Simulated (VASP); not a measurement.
# WS2 (R3m) in VASP: notebook

The runs below take WS2 through relaxation of shape and atoms at fixed volume, single point, with PBEsol+D3(BJ).

Program: VASP 6.6.1. These are calculated values, not measurements. Logs are shortened: lines on timing, memory, paths and dates and some standing lists are left out, and cuts for length are marked.

**1. The cell of the first run**

The structure is trigonal, space group R3m (No. 160). The conventional cell has a = 3.182 Å, b = 3.182 Å, c = 18.536 Å, α = 90.00°, β = 90.00°, γ = 120.00°. Within 3.2 Å of W (site symmetry 3m) lie 6 S at 2.43 Å and 6 W at 3.18 Å. S (site symmetry 3m) has 3 W at 2.43 Å and 7 S at 3.17 to 3.18 Å within 3.2 Å. S (site symmetry 3m) has 3 W at 2.43 Å and 7 S at 3.17 to 3.18 Å within 3.2 Å.

**2. Relaxation of shape and atoms at fixed volume, PBEsol+D3(BJ) (18.06 Å³/atom)**

Contents of INCAR:

```
SYSTEM = WS2
ALGO = Normal
EDIFF = 1E-6
EDIFFG = -0.01
ENCUT = 600
GGA = PS
IBRION = 2
ISIF = 4
ISMEAR = 0
IVDW = 12
LASPH = .TRUE.
LCHARG = .FALSE.
LREAL = .FALSE.
LWAVE = .FALSE.
NELM = 60
NSW = 50
PREC = Accurate
SIGMA = 0.02
```

Contents of KPOINTS:

```
k-points
0
G
  12 12 12
  0 0 0
```

Contents of POSCAR:

```
WS2
1.0
    1.5910758337      0.9186080609      6.1785464676
   -1.5910758337      0.9186080609      6.1785464676
    0.0000000000     -1.8372161217      6.1785464676
W S
1 2
Direct
    0.0006621757      0.0006621757      0.0006621757
    0.2484538202      0.2484538202      0.2484538202
    0.4195840041      0.4195840041      0.4195840041
```

Potentials or basis: VASP PAW PBE potentials, release 64 (W_sv, S).

On the command line:

```bash
> cat potpaw_PBE.64/W_sv/POTCAR potpaw_PBE.64/S/POTCAR > POTCAR
> mpirun -np 1 vasp_std > vasp.out
```

OUTCAR:

```text
SYSTEM = WS2
   EDIFF = 1E-6
   EDIFFG = -0.01
   ENCUT = 600
   GGA = PS
   IBRION = 2
   ISIF = 4
   ISMEAR = 0
   IVDW = 12
   LASPH = .TRUE.
   LREAL = .FALSE.
   NELM = 60
   NSW = 50
   PREC = Accurate
 IVDW          = 12

 ion  position               nearest neighbor table
   1  0.001  0.001  0.001-   2 2.43   2 2.43   2 2.43   3 2.43   3 2.43   3 2.43
   2  0.248  0.248  0.248-   1 2.43   1 2.43   1 2.43
   3  0.420  0.420  0.420-   1 2.43   1 2.43   1 2.43

  LATTYP: Found a trigonal (rhomboedric) cell.
 ALAT       =     6.4459133977
 COS(alpha) =     0.8781451493

  Lattice vectors:

 A1 = (   1.5910758337,   0.9186080609,   6.1785464676)
 A2 = (  -1.5910758337,   0.9186080609,   6.1785464676)
 A3 = (   0.0000000000,  -1.8372161217,   6.1785464676)

Analysis of symmetry for initial positions (statically):
=====================================================================
 Subroutine PRICEL returns:
 Original cell was already a primitive cell.

 Routine SETGRP: Setting up the symmetry group for a
 trigonal (rhombohedral) supercell.

 Subroutine GETGRP returns: Found  6 space group operations
 (whereof  6 operations were pure point group operations)
 out of a pool of 12 trial point group operations.

The static configuration has the point symmetry C_3v.

Analysis of symmetry for dynamics (positions and initial velocities):
=====================================================================
 Subroutine PRICEL returns:
 Original cell was already a primitive cell.

 Routine SETGRP: Setting up the symmetry group for a
 trigonal (rhombohedral) supercell.

 Subroutine GETGRP returns: Found  6 space group operations
 (whereof  6 operations were pure point group operations)
 out of a pool of 12 trial point group operations.

The dynamic configuration has the point symmetry C_3v.

 Subroutine INISYM returns: Found  6 space group operations
 (whereof  6 operations are pure point group operations),
 and found     1 'primitive' translations

----------------------------------------------------------------------------------------

                                     Primitive cell

  volume of cell :      54.1825

  direct lattice vectors                    reciprocal lattice vectors
     1.591075834  0.918608061  6.178546468     0.314252778  0.181433926  0.053950122
    -1.591075834  0.918608061  6.178546468    -0.314252778  0.181433926  0.053950122
     0.000000000 -1.837216122  6.178546468     0.000000000 -0.362867851  0.053950122

  length of vectors
     6.445913398  6.445913398  6.445913398     0.366856502  0.366856502  0.366856502

  position of ions in fractional coordinates (direct lattice)
     0.000662176  0.000662176  0.000662176
     0.248453820  0.248453820  0.248453820
     0.419584004  0.419584004  0.419584004

  ion indices of the primitive-cell ions
   primitive index   ion index
                 1           1
                 2           2
                 3           3

----------------------------------------------------------------------------------------

 KPOINTS: k-points

Automatic generation of k-mesh.
 Grid dimensions read from file:
 generate k-points for:   12   12   12

 Generating k-lattice:

  Cartesian coordinates                     Fractional coordinates (reciprocal lattice)
     0.026187731  0.015119494  0.004495843     0.083333333  0.000000000 -0.000000000
    -0.026187731  0.015119494  0.004495843     0.000000000  0.083333333 -0.000000000
     0.000000000 -0.030238988  0.004495843    -0.000000000 -0.000000000  0.083333333

  Length of vectors
     0.030571375  0.030571375  0.030571375

  Shift w.r.t. Gamma in fractional coordinates (k-lattice)
     0.000000000  0.000000000  0.000000000

 Subroutine IBZKPT returns following result:
 ===========================================

 Found    189 irreducible k-points:

 Following reciprocal coordinates:
            Coordinates               Weight
  0.000000  0.000000  0.000000      1.000000
  0.083333  0.000000  0.000000      6.000000
  0.166667 -0.000000  0.000000      6.000000
  0.250000  0.000000  0.000000      6.000000
  0.333333  0.000000  0.000000      6.000000
  0.416667 -0.000000  0.000000      6.000000
[... 16 lines left out ...]
  0.500000  0.166667  0.000000     12.000000
 -0.416667  0.166667  0.000000     12.000000
 [... further k-points ...]
   k-points           NKPTS =    189   k-points in BZ     NKDIM =    189   number of bands    NBANDS=     17
   number of dos      NEDOS =    301   number of ions     NIONS =      3
   total plane-waves  NPLWV = 157464
   dimension x,y,z NGX =    54 NGY =   54 NGZ =   54
   dimension x,y,z NGXF=   108 NGYF=  108 NGZF=  108
   ions per type =               1   2
   NGX,Y,Z   is equivalent  to a cutoff of  13.93, 13.93, 13.93 a.u.
   NGXF,Y,Z  is equivalent  to a cutoff of  27.85, 27.85, 27.85 a.u.
 SYSTEM =  WS2
   PREC   = accura    normal or accurate (medium, high low for compatibility)
   ISTART =      0    job   : 0-new  1-cont  2-samecut
   ICHARG =      2    charge: 1-file 2-atom 10-const
   ISPIN  =      1    spin polarized calculation?
   LNONCOLLINEAR =      F non collinear calculations
   LSORBIT =      F    spin-orbit coupling
   LASPH  =      T    aspherical Exc in radial PAW
   ENCUT  =  600.0 eV  44.10 Ry    6.64 a.u.  12.87 12.87 12.87*2*pi/ulx,y,z
   NELM   =     60;   NELMIN=  2; NELMDL= -5     # of ELM steps
   EDIFF  = 0.1E-05   stopping-criterion for ELM
   LREAL  =      F    real-space projection
   EDIFFG = -.1E-01   stopping-criterion for IOM
   NSW    =     50    number of steps for IOM
   IBRION =      2    ionic relax: 0-MD 1-quasi-New 2-CG
   NFREE  =      1    steps in history (QN), initial steepest desc. (CG)
   ISIF   =      4    stress and relaxation
   ISYM   =      2    0-nonsym 1-usesym 2-fastsym
   POTIM  = 0.5000    time-step for ionic-motion
   TEBEG  =    0.0;   TEEND  =   0.0 temperature during run
   PSTRESS=    0.0 pullay stress
   NELECT =      26.0000    total number of electrons
   NUPDOWN=      -1.0000    fix difference up-down
   EMIN   =  10.00;   EMAX   =-10.00  energy-range for DOS
   EFERMI =   0.00;   METHOD = LEGACY
   ISMEAR =     0;   SIGMA  =   0.02  broadening in eV -4-tet -1-fermi 0-gaus
   EFERMI_NEDOS =   21; number of points for ismear=-14 and -15
   IALGO  =     38    algorithm
   IMIX   =      4    mixing-type and parameters
     AMIX     =   0.40;   BMIX     =  1.00
     AMIX_MAG =   1.60;   BMIX_MAG =  1.00
  volume/ion in A,a.u.               =      18.06       121.88
  Fermi-wavevector in a.u.,A,eV,Ry     =   1.281680  2.422025 22.350351  1.642704
  Thomas-Fermi vector in A             =   2.414036
   LORBIT       =      0    0 simple, 1 ext, 2 COOP (PROOUT), +10 PAW based schemes
   GGA     = PS    functional components
   LHFCALC =     F    Hartree Fock is set to
   AEXX    =    0.0000 exact exchange contribution
   IVDW    =    12    specifies the selected vdW correction
   LEPSILON=     F    determine dielectric tensor
   LRPA    =     F    only Hartree local field effects (RPA)
 conjugate gradient relaxation of ions
 non-spin polarized calculation
 Gauss-broadening in eV      SIGMA  =   0.02
  energy-cutoff  :      600.00
  volume of cell :       54.18
 maximum number of plane-waves:      1827
 NGX is ok and might be reduce to    54
   NGX = 25   NGY = 25   NGZ = 25

--------------------------------------- Ionic step        1  -------------------------------------------

 number of electron      26.0000000 magnetization

 Free energy of the ion-electron system (eV)
  ---------------------------------------------------
  ext. energy  EPLUGINS =         0.00000000
  ---------------------------------------------------
  free energy    TOTEN  =       -25.24109510 eV

  energy without entropy =      -25.24109510  energy(sigma->0) =      -25.24109510

------------------------ aborting loop because EDIFF is reached ----------------------------------------

 Edisp (eV)   -1.13342

 E8    (eV) :    -0.7346

  FORCE on cell =-STRESS in cart. coord.  units (eV):
  Direction    XX          YY          ZZ          XY          YZ          ZX
  --------------------------------------------------------------------------------------
  -------------------------------------------------------------------------------------
  Total      -2.81347    -2.81347    -2.94132    -0.00000    -0.00000     0.00000
  in kB     -83.19446   -83.19446   -86.97487    -0.00000    -0.00000     0.00000
  external pressure =      -84.45 kB  Pullay stress =        0.00 kB
[... 309 lines left out ...]
  energy  without entropy=      -26.4044350934  energy(sigma->0) =      -26.40443509

--------------------------------------- Ionic step        9  -------------------------------------------

 number of electron      26.0000000 magnetization

 Free energy of the ion-electron system (eV)
  ---------------------------------------------------
  ext. energy  EPLUGINS =         0.00000000
  ---------------------------------------------------
  free energy    TOTEN  =       -25.27399729 eV

  energy without entropy =      -25.27399729  energy(sigma->0) =      -25.27399729

 E-fermi :   7.1882     XC(G=0): -10.9779

 val. band max:        7.0699352587   @ k =   0.5000   0.5000   0.5000
 cond. band min:       8.1780211356   @ k =  -0.1667   0.1667   0.0000
 fundamental gap:      1.1080858769
 Fermi energy:         7.1881588780

 k-point     1 :       0.0000    0.0000    0.0000
  band No.  band energies     occupation
      1     -67.4057      2.00000
      2     -31.6808      2.00000
      3     -31.4904      2.00000
      4     -31.4904      2.00000
      5      -8.4661      2.00000
      6      -6.5269      2.00000
[... 9 lines left out ...]
     16       9.7052      0.00000
     17       9.7052      0.00000
[... 443 lines left out ...]
      1     -67.3850      2.00000
      2     -31.8326      2.00000
      3     -31.6369      2.00000
      4     -31.6070      2.00000
      5      -5.9969      2.00000
      6      -5.7867      2.00000
[... 9 lines left out ...]
     16      10.2389      0.00000
     17      11.4632      0.00000

 [... further k-points ...]

------------------------ aborting loop because EDIFF is reached ----------------------------------------

 Edisp (eV)   -1.13046

 E8    (eV) :    -0.7322

  FORCE on cell =-STRESS in cart. coord.  units (eV):
  Direction    XX          YY          ZZ          XY          YZ          ZX
  --------------------------------------------------------------------------------------
  -------------------------------------------------------------------------------------
  Total      -1.21634    -1.21634    -1.18954     0.00000    -0.00000    -0.00000
  in kB     -35.96710   -35.96710   -35.17486     0.00000    -0.00000    -0.00000
  external pressure =      -35.70 kB  Pullay stress =        0.00 kB
[... 18 lines left out ...]
  FREE ENERGIE OF THE ION-ELECTRON SYSTEM (eV)
  ---------------------------------------------------
  free  energy   TOTEN  =       -26.4044554900 eV

  energy  without entropy=      -26.4044554900  energy(sigma->0) =      -26.40445549

 reached required accuracy - stopping structural energy minimisation
```

Wall time 53 min (1 thread of Intel Xeon Platinum 8175M at 2.50GHz (Skylake/Cascade Lake), shared host); peak memory 0.56 GiB.

Results:

```yaml
Free_energy: -26.4045 eV
Energy_gained_by_relaxing: 10.0 meV/atom
Ionic_steps: 9
Pressure_after_relaxing: -3.6 GPa
Largest_force_after_relaxing: 0.004 eV/Å
Band_gap_on_the_k_mesh: 1.11 eV (least direct gap 1.92 eV)
Dispersion_energy_per_atom: -0.377 eV
```

Forces in eV/Å, atoms in the order of the input:
```
W    0.000  0.000  0.003
S    0.000  0.000 -0.004
S    0.000  0.000  0.001
```

The path:
| step | energy change (eV) | largest force (eV/Å) | pressure (GPa) | volume (Å³) |
| --- | --- | --- | --- | --- |
| 1 | 0.0000 | 0.6101 | -8.45 | 54.18 |
| 2 | -0.0177 | 0.0081 | -5.47 | 54.18 |
| 3 | -0.0177 | 0.0277 | -5.56 | 54.18 |
| 4 | -0.0271 | 0.0043 | -4.48 | 54.18 |
| 5 | -0.0299 | 0.0287 | -3.33 | 54.18 |
| 6 | -0.0299 | 0.0249 | -3.44 | 54.18 |
| 7 | -0.0299 | 0.0240 | -3.50 | 54.18 |
| 8 | -0.0299 | 0.0279 | -3.68 | 54.18 |
| 9 | -0.0299 | 0.0043 | -3.57 | 54.18 |

Final structure:
```
W S
1.0
     1.57542    0.90957    6.30199
    -1.57542    0.90957    6.30199
     0.00000   -1.81913    6.30199
W S
1 2
Cartesian
  0.0000 0.0000 0.0126
  0.0000 0.0000 4.7481
  0.0000 0.0000 7.8818
```

Caveat: the PAW data sets were made with another functional, which shifts forces and pressure a little; spin-orbit coupling is left out, which moves the levels of the heavy elements. A k mesh can miss the band edges.

**3. Single point, PBEsol+D3(BJ) (14.45 Å³/atom)**

This run uses another cell than the first one, of 14.45 Å³/atom.

Contents of INCAR:

```
PREC = Accurate
ENCUT = 520
EDIFF = 1E-6
ISMEAR = 0
SIGMA = 0.02
LREAL = F
LASPH = T
NELM = 100
ALGO = Normal
ISIF = 2
LWAVE = F
LCHARG = F
GGA = PS
IVDW = 12
NBANDS = 20
```

Contents of KPOINTS:

```
Automatic mesh
0
Gamma
  12 12 12
```

Contents of POSCAR:

```
WS2
1.0
    1.5183490269      0.8766192194      5.4276874634
   -1.5183490269      0.8766192194      5.4276874634
    0.0000000000     -1.7532384388      5.4276874634
W S
1 2
Direct
    0.0005137387      0.0005137387      0.0005137387
    0.2375074813      0.2375074813      0.2375074813
    0.4306787799      0.4306787799      0.4306787799
```

Potentials or basis: VASP PAW PBE potentials, release 64 (W_sv, S).

On the command line:

```bash
> cat potpaw_PBE.64/W_sv/POTCAR potpaw_PBE.64/S/POTCAR > POTCAR
> mpirun -np 1 vasp_std > vasp.out
```

Run time: 7.9 min. Hardware: 1 thread of Intel Xeon 8259CL, shared host; peak memory 0.37 GiB.

It converged, with:

```
Free energy                : -26.2364 eV
Pressure                   : 15.0 GPa
Largest force              : 0.016 eV/Å
Band gap on the k mesh     : 0.19 eV (least direct gap 1.54 eV)
Dispersion energy per atom : -0.478 eV
```

Forces in eV/Å, atoms in the order of the input:
```
W    0.000  0.000  0.000
S    0.000  0.000 -0.016
S    0.000  0.000  0.016
```

Stress tensor (GPa, compression positive):
```
14.89  0.00  0.00
 0.00 14.89  0.00
 0.00  0.00 15.17
```

Levels at points of the mesh, in eV from the valence-band top:
```tsv
k point	band 11	band 12	band 13	band 14	band 15	band 16
(0.00, 0.00, 0.00)	-2.89	-2.44	-0.79	1.54	1.54	2.33
(0.50, 0.00, 0.00)	-3.18	-2.60	-1.98	2.05	2.29	2.75
(0.50, 0.50, 0.00)	-4.39	-2.98	-2.31	2.14	2.21	3.09
(0.50, 0.50, 0.50)	-2.70	-2.70	0.00	1.54	1.54	2.11
```

Caveat: the cell stands under pressure; the PAW data sets were made with another functional, which shifts forces and pressure a little; spin-orbit coupling is left out, which moves the levels of the heavy elements.

(Continued in part 2 of 3.)
